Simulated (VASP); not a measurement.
# I (P6_3/mmc) in VASP: further runs, part 2 of 2

VASP 6.6.1. Earlier steps stand in the parts before.

### 4 Relaxation of cell and atoms, r2SCAN, target pressure 20 GPa, at which the enthalpy is minimised

This run uses another cell than the first one, of 32.72 Å³/atom.

Contents of POSCAR:

```
I
1.0
    3.5900000000      0.0000000000      0.0000000000
   -1.7950000000      3.1090311996      0.0000000000
    0.0000000000      0.0000000000      5.8624700000
I
2
Direct
    0.3333333333      0.6666666667      0.2500000000
    0.6666666667      0.3333333333      0.7500000000
```

Contents of INCAR.step1:

```
SYSTEM = I
ALGO = Normal
EDIFF = 1E-4
ENCUT = 600
GGA = PE
ISMEAR = -1
LASPH = .TRUE.
LCHARG = .FALSE.
LREAL = .FALSE.
LWAVE = .TRUE.
NELM = 100
PREC = Accurate
SIGMA = 0.05
```

Contents of INCAR.step2:

```
SYSTEM = I
ALGO = Normal
EDIFF = 1E-7
EDIFFG = -0.01
ENCUT = 600
IBRION = 2
ISIF = 3
ISMEAR = -1
ISTART = 1
LASPH = .TRUE.
LCHARG = .FALSE.
LMIXTAU = .TRUE.
LREAL = .FALSE.
LWAVE = .FALSE.
METAGGA = R2SCAN
NELM = 100
NSW = 80
PREC = Accurate
PSTRESS = 200.0
SIGMA = 0.05
```

Contents of KPOINTS:

```
k-points
0
G
  7 7 4
  0 0 0
```

Launch:

```sh
$ cat potpaw_PBE.64/I/POTCAR > POTCAR
$ cp INCAR.step1 INCAR
$ mpirun -np 1 vasp_std > vasp.out
$ cp INCAR.step2 INCAR
$ mpirun -np 1 vasp_std > vasp.out
```

Run time: 19 min. Hardware: 1 thread of Intel Xeon Platinum 8259CL at 2.50GHz (Skylake/Cascade Lake), shared host; peak memory 0.23 GiB.

It converged, with:

```
Free energy                                                : -47.1781 eV
Relaxed volume                                             : 25.62 Å³/atom
Relaxed cell                                               : a = 3.175 Å, b = 3.175 Å, c = 5.867 Å, α = 90.00°, β = 90.00°, γ = 120.00°
Space group after relaxing (to 0.1 Å)                      : P6_3/mmc (No. 194)
Energy change on relaxing (the run minimises the enthalpy) : +393.9 meV/atom
Ionic steps                                                : 19
Pressure after relaxing                                    : 20.0 GPa
Band gap on the k mesh                                     : zero (bands 7 and 8 overlap by 4.11 eV)
```

Step by step:
| step | energy change (eV) | largest force (eV/Å) | pressure (GPa) | volume (Å³) |
| --- | --- | --- | --- | --- |
| 1 | 0.0000 | 0.0000 | 2.75 | 65.43 |
| 2 | 4.5022 | 0.0000 | 80.33 | 37.43 |
| 3 | 0.7581 | 0.0000 | 18.07 | 51.78 |
| 4 | 0.8369 | 0.0000 | 19.42 | 51.11 |
| 5 | 0.8714 | 0.0000 | 20.01 | 50.83 |
| 6 | 0.8707 | 0.0000 | 20.02 | 50.82 |
| 7 | 0.8682 | 0.0000 | 20.05 | 50.81 |
| 8 | 0.8638 | 0.0000 | 20.24 | 50.76 |
| 9 | 0.8727 | 0.0000 | 21.12 | 50.58 |
| 10 | 0.8844 | 0.0000 | 21.66 | 50.49 |
| 11 | 0.8770 | 0.0000 | 21.35 | 50.54 |
| 12 | 0.8803 | 0.0000 | 21.50 | 50.52 |
| 13 | 0.8775 | 0.0000 | 21.48 | 50.54 |
| 14 | 0.8695 | 0.0000 | 21.41 | 50.60 |
| 15 | 0.8652 | 0.0000 | 21.33 | 50.63 |
| 16 | 0.8524 | 0.0000 | 21.12 | 50.73 |
| 17 | 0.8274 | 0.0000 | 20.68 | 50.92 |
| 18 | 0.7787 | 0.0000 | 19.84 | 51.30 |
| 19 | 0.7878 | 0.0000 | 20.00 | 51.23 |

Final structure:
```
CELL_PARAMETERS angstrom
3.17530 0.00000 0.00000
-1.58765 2.74989 0.00000
0.00000 0.00000 5.86718
ATOMIC_POSITIONS crystal
I 0.33333 0.66667 0.25000
I 0.66667 0.33333 0.75000
```

Levels at points of the mesh, in eV from the Fermi level:
| k point | band 5 | band 6 | band 7 | band 8 | band 9 | band 10 |
| --- | --- | --- | --- | --- | --- | --- |
| (0.00, 0.00, 0.00) | 1.87 | 1.87 | 2.71 | 2.71 | 7.73 | 8.88 |
| (0.00, 0.00, 0.50) | 2.28 | 2.28 | 2.28 | 2.28 | 9.49 | 9.49 |

Caveat: the cell is relaxed towards a set pressure, so the run minimises the enthalpy, not the energy; the volume moved by over 15 % at a fixed basis, so the end points are rough; the PAW data sets were made with another functional, which shifts forces and pressure a little; spin-orbit coupling is left out, which moves the levels of the heavy elements.

### 5 Relaxation of cell and atoms, r2SCAN, target pressure 40 GPa, at which the enthalpy is minimised

This run uses another cell than the first one, of 32.72 Å³/atom.

POSCAR is that of step 4.

Contents of INCAR.step1:

```
SYSTEM = I
ALGO = Normal ; EDIFF = 1E-4
ENCUT = 600 ; GGA = PE
ISMEAR = -1 ; LASPH = .True.
LCHARG = .False. ; LREAL = .False.
LWAVE = .True. ; NELM = 60
PREC = Accurate ; SIGMA = 0.05
```

Contents of INCAR.step2:

```
SYSTEM = I
ALGO = Normal ; EDIFF = 1E-7
EDIFFG = -0.01 ; ENCUT = 600
IBRION = 2 ; ISIF = 3
ISMEAR = -1 ; ISTART = 1
LASPH = .True. ; LCHARG = .False.
LMIXTAU = .True. ; LREAL = .False.
LWAVE = .False. ; METAGGA = R2SCAN
NELM = 60 ; NSW = 80
PREC = Accurate ; PSTRESS = 400.0
SIGMA = 0.05
```

Contents of KPOINTS:

```
k-points
0
Gamma
  7 7 4
  0 0 0
```

Launch:

```sh
$ cat potpaw_PBE.64/I/POTCAR > POTCAR
$ cp INCAR.step1 INCAR
$ mpirun -np 1 vasp_std > vasp.out
$ cp INCAR.step2 INCAR
$ mpirun -np 1 vasp_std > vasp.out
```

Wall time 24 min (1 thread of Intel Xeon Platinum 8259CL at 2.50GHz (Skylake/Cascade Lake), shared host); peak memory 0.25 GiB.

It converged, with:

| Quantity | Value |
| --- | --- |
| Free energy | -45.9251 eV |
| Relaxed volume | 22.11 Å³/atom |
| Relaxed cell | a = 3.077 Å, b = 3.077 Å, c = 5.392 Å, α = 90.00°, β = 90.00°, γ = 120.00° |
| Space group after relaxing (to 0.1 Å) | P6_3/mmc (No. 194) |
| Energy change on relaxing (the run minimises the enthalpy) | +1020.4 meV/atom |
| Ionic steps | 25 |
| Pressure after relaxing | 39.9 GPa |
| Band gap on the k mesh | zero (bands 7 and 8 overlap by 5.21 eV) |

The path:
```tsv
step	energy change (eV)	largest force (eV/Å)	pressure (GPa)	volume (Å³)
1	0.0000	0.0000	2.75	65.43
2	50.6075	0.0000	1134.57	16.60
3	0.2947	0.0000	9.64	57.28
4	0.6955	0.0000	16.98	52.35
5	2.4205	0.0000	45.72	42.87
6	2.0203	0.0000	39.14	44.38
7	2.1116	0.0000	40.63	44.01
8	1.9908	0.0000	38.65	44.49
9	2.0225	0.0000	39.17	44.37
10	2.0106	0.0000	38.98	44.41
11	1.9764	0.0000	38.48	44.53
12	1.9145	0.0000	37.68	44.77
13	1.8225	0.0000	36.59	45.18
14	1.8912	0.0000	37.41	44.85
15	1.8516	0.0000	36.94	45.02
16	1.8782	0.0000	37.26	44.90
17	1.8901	0.0000	37.49	44.85
18	1.9047	0.0000	37.76	44.79
19	1.9237	0.0000	38.07	44.71
20	1.9816	0.0000	38.99	44.47
21	2.1018	0.0000	40.91	43.98
22	2.0419	0.0000	39.96	44.22
23	2.0391	0.0000	39.92	44.23
24	2.0395	0.0000	39.92	44.23
25	2.0407	0.0000	39.95	44.23
```

Final structure:
```cif
data_structure
_symmetry_space_group_name_H-M 'P 1'
_symmetry_Int_Tables_number 1
_cell_length_a 3.0774
_cell_length_b 3.0774
_cell_length_c 5.3925
_cell_angle_alpha 90.000
_cell_angle_beta 90.000
_cell_angle_gamma 120.000
_cell_volume 44.23
loop_
_atom_site_label
_atom_site_type_symbol
_atom_site_fract_x
_atom_site_fract_y
_atom_site_fract_z
_atom_site_occupancy
I1 I 0.33333 0.66667 0.25000 1
I2 I 0.66667 0.33333 0.75000 1
```

Levels at points of the mesh, in eV from the Fermi level:
```tsv
k point	band 5	band 6	band 7	band 8	band 9	band 10
(0.00, 0.00, 0.00)	1.72	1.72	3.10	3.10	8.45	8.49
(0.00, 0.00, 0.50)	2.39	2.39	2.39	2.39	9.34	9.34
```

Caveat: the cell is relaxed towards a set pressure, so the run minimises the enthalpy, not the energy; the volume moved by over 15 % at a fixed basis, so the end points are rough; the PAW data sets were made with another functional, which shifts forces and pressure a little; spin-orbit coupling is left out, which moves the levels of the heavy elements.

### 6 Relaxation of cell and atoms, r2SCAN, target pressure 60 GPa, at which the enthalpy is minimised

This run uses another cell than the first one, of 32.72 Å³/atom.

POSCAR is that of step 5.

Contents of INCAR.step1:

```
SYSTEM = I
PREC = Accurate
ENCUT = 600
ISMEAR = -1
SIGMA = 0.05
LREAL = .False.
LASPH = .True.
NELM = 60
GGA = PE
ALGO = Normal
EDIFF = 1E-4
LWAVE = .True.
LCHARG = .False.
```

Contents of INCAR.step2:

```
SYSTEM = I
PREC = Accurate
ENCUT = 600
EDIFF = 1E-7
ISMEAR = -1
SIGMA = 0.05
LREAL = .False.
LASPH = .True.
NELM = 60
ALGO = Normal
ISIF = 3
LWAVE = .False.
LCHARG = .False.
METAGGA = R2SCAN
LMIXTAU = .True.
IBRION = 2
NSW = 80
EDIFFG = -0.01
PSTRESS = 600.0
ISTART = 1
```

Contents of KPOINTS:

```
regular mesh
0
Gamma
  7 7 4
  0 0 0
```

Potentials or basis: VASP PAW PBE potentials, release 64 (I).

Launch:

```sh
$ cat potpaw_PBE.64/I/POTCAR > POTCAR
$ cp INCAR.step1 INCAR
$ mpirun -np 1 vasp_std > vasp.out
$ cp INCAR.step2 INCAR
$ mpirun -np 1 vasp_std > vasp.out
```

OUTCAR:

```text
SYSTEM = I
   PREC = Accurate
   ENCUT = 600
   EDIFF = 1E-7
   ISMEAR = -1
   LREAL = .False.
   LASPH = .True.
   NELM = 60
   ISIF = 3
   METAGGA = R2SCAN
   IBRION = 2
   NSW = 80
   EDIFFG = -0.01
   PSTRESS = 600.0
   ISTART = 1

 ion  position               nearest neighbor table
   1  0.333  0.667  0.250-
   2  0.667  0.333  0.750-

  LATTYP: Found a hexagonal cell.
 ALAT       =     3.5900000000
 C/A-ratio  =     1.6330000000

  Lattice vectors:

 A1 = (   3.5900000000,   0.0000000000,   0.0000000000)
 A2 = (  -1.7950000000,   3.1090311996,   0.0000000000)
 A3 = (   0.0000000000,   0.0000000000,   5.8624700000)
[... 176 lines left out ...]

  energy without entropy =      -47.94410121  energy(sigma->0) =      -47.95496266

 E-fermi :   5.0941     XC(G=0):  -9.8291

 val. band max:        5.0628903293   @ k =   0.2857   0.2857   0.5000
 cond. band min:       5.1463024212   @ k =   0.1429  -0.0000   0.2500
 fundamental gap:      0.0834120919
 Fermi energy:         5.0941469777
[... 1119 lines left out ...]
 k-point    24 :       0.2857    0.2857    0.5000
  band No.  band energies     occupation
      1      -5.9400      2.00000
      2      -5.9400      2.00000
      3       1.5383      2.00000
      4       1.5383      2.00000
      5       3.0253      2.00000
      6       3.0253      2.00000
      7       6.3573      1.36271
      8       6.3573      1.36271
      9      13.7993      0.00000
     10      13.7993      0.00000
     11      15.2839      0.00000

[... ionic steps 4 to 14 ...]

--------------------------------------- Ionic step       15  -------------------------------------------

 number of electron      14.0000000 magnetization

------------------------ aborting loop because EDIFF is reached ----------------------------------------
[... 71 lines left out ...]
--------------------------------------- Ionic step       17  -------------------------------------------

 number of electron      14.0000000 magnetization

 Free energy of the ion-electron system (eV)
  ---------------------------------------------------
  ext. energy  EPLUGINS =         0.00000000
  ---------------------------------------------------
  free energy    TOTEN  =       -44.70225496 eV

  energy without entropy =      -44.68813870  energy(sigma->0) =      -44.69519683

 E-fermi :  13.4024     XC(G=0): -12.4027

 val. band max:       13.3523831815   @ k =   0.2857  -0.0000   0.2500
 cond. band min:      13.4205377324   @ k =   0.2857   0.1429   0.2500
 fundamental gap:      0.0681545509
 Fermi energy:        13.4024163233
[... 367 lines left out ...]
  energy  without entropy=      -44.6881386990  energy(sigma->0) =      -44.69519683

  enthalpy is  TOTEN    =       -29.6289786424 eV   P V=       15.0732763163

 reached required accuracy - stopping structural energy minimisation
```

Wall time 21 min (1 thread of Intel Xeon Platinum 8259CL at 2.50GHz (Skylake/Cascade Lake), shared host); peak memory 0.32 GiB.

Results:

```
Free energy                                                : -44.7023 eV
Relaxed volume                                             : 20.13 Å³/atom
Relaxed cell                                               : a = 2.987 Å, b = 2.987 Å, c = 5.210 Å, α = 90.00°, β = 90.00°, γ = 120.00°
Space group after relaxing (to 0.1 Å)                      : P6_3/mmc (No. 194)
Energy change on relaxing (the run minimises the enthalpy) : +1631.8 meV/atom
Ionic steps                                                : 17
Pressure after relaxing                                    : 60.0 GPa
Band gap on the k mesh                                     : zero (bands 7 and 8 overlap by 6.12 eV)
```

Step by step:
```
step  energy change (eV)  largest force (eV/Å)  pressure (GPa)  volume (Å³)
   1              0.0000                0.0000            2.75        65.43
   2            474.9928                0.0000        24176.10         5.43
   3              0.0703                0.0000            4.77        62.40
   4              0.1665                0.0000            7.00        59.76
   5              5.6619                0.0000           99.62        35.36
   6              2.6956                0.0000           50.26        41.95
   7              3.2245                0.0000           59.03        40.39
   8              3.3831                0.0000           61.66        39.97
   9              3.0037                0.0000           55.38        41.00
  10              3.2399                0.0000           59.29        40.35
  11              3.1875                0.0000           58.44        40.47
  12              3.0827                0.0000           57.01        40.75
  13              3.1377                0.0000           57.97        40.59
  14              3.1404                0.0000           58.02        40.59
  15              3.1808                0.0000           58.67        40.47
  16              3.2513                0.0000           59.82        40.28
  17              3.2636                0.0000           60.01        40.25
```

Final structure:
```
I
1.0
     2.98672    0.00000    0.00000
    -1.49336    2.58658    0.00000
     0.00000    0.00000    5.21012
I
2
Direct
  0.33333 0.66667 0.25000
  0.66667 0.33333 0.75000
```

Levels at points of the mesh, in eV from the Fermi level:
```
           k point  band 3  band 4  band 5  band 6  band 7  band 8  band 9  band 10  band 11
(0.00, 0.00, 0.00)  -10.04    1.92    1.92    1.97    3.57    3.57    8.30     8.58    10.28
(0.00, 0.00, 0.50)   -4.87   -4.87    2.72    2.72    2.72    2.72    9.46     9.46    10.09
```

Caveat: the cell is relaxed towards a set pressure, so the run minimises the enthalpy, not the energy; the volume moved by over 15 % at a fixed basis, so the end points are rough; the PAW data sets were made with another functional, which shifts forces and pressure a little; spin-orbit coupling is left out, which moves the levels of the heavy elements.

### 7 Overview

| task | cell | cutoff (eV) | gap on the mesh (eV) | pressure (GPa) |
| --- | --- | --- | --- | --- |
| single point | a = 3.388, b = 3.388, c = 8.181 Å, angles 90.0, 90.0, 120.0°, 2 atoms | 520 | none | 0.0 |
| relaxation of cell and atoms | relaxed from a = 3.590, b = 3.590, c = 5.862 Å, angles 90.0, 90.0, 120.0°, 2 atoms | 600 | none | 0.0 |
| relaxation of cell and atoms | relaxed to 20 GPa from a = 3.590, b = 3.590, c = 5.862 Å, angles 90.0, 90.0, 120.0°, 2 atoms | 600 | none | 20.0 |
| relaxation of cell and atoms | relaxed to 40 GPa from a = 3.590, b = 3.590, c = 5.862 Å, angles 90.0, 90.0, 120.0°, 2 atoms | 600 | none | 39.9 |
| relaxation of cell and atoms | relaxed to 60 GPa from a = 3.590, b = 3.590, c = 5.862 Å, angles 90.0, 90.0, 120.0°, 2 atoms | 600 | none | 60.0 |

Alike in all rows: level r2SCAN; potentials or basis VASP PAW PBE potentials, release 64 (I); no spin polarisation; k mesh 7 × 7 × 4; smearing fermi-dirac 0.05 eV.

Caveats: the PAW data sets were made with another functional, which shifts forces and pressure a little; spin-orbit coupling is left out, which moves the levels of the heavy elements; the volume moved by over 15 % at a fixed basis, so the end points are rough (at least some runs); the cell is relaxed towards a set pressure, so the run minimises the enthalpy, not the energy (at least some runs).

Total energies depend on the potentials used, so only differences within one code and one set of settings carry meaning.

The gap in the log of VASP goes by the Fermi energy; the results here count the filled bands.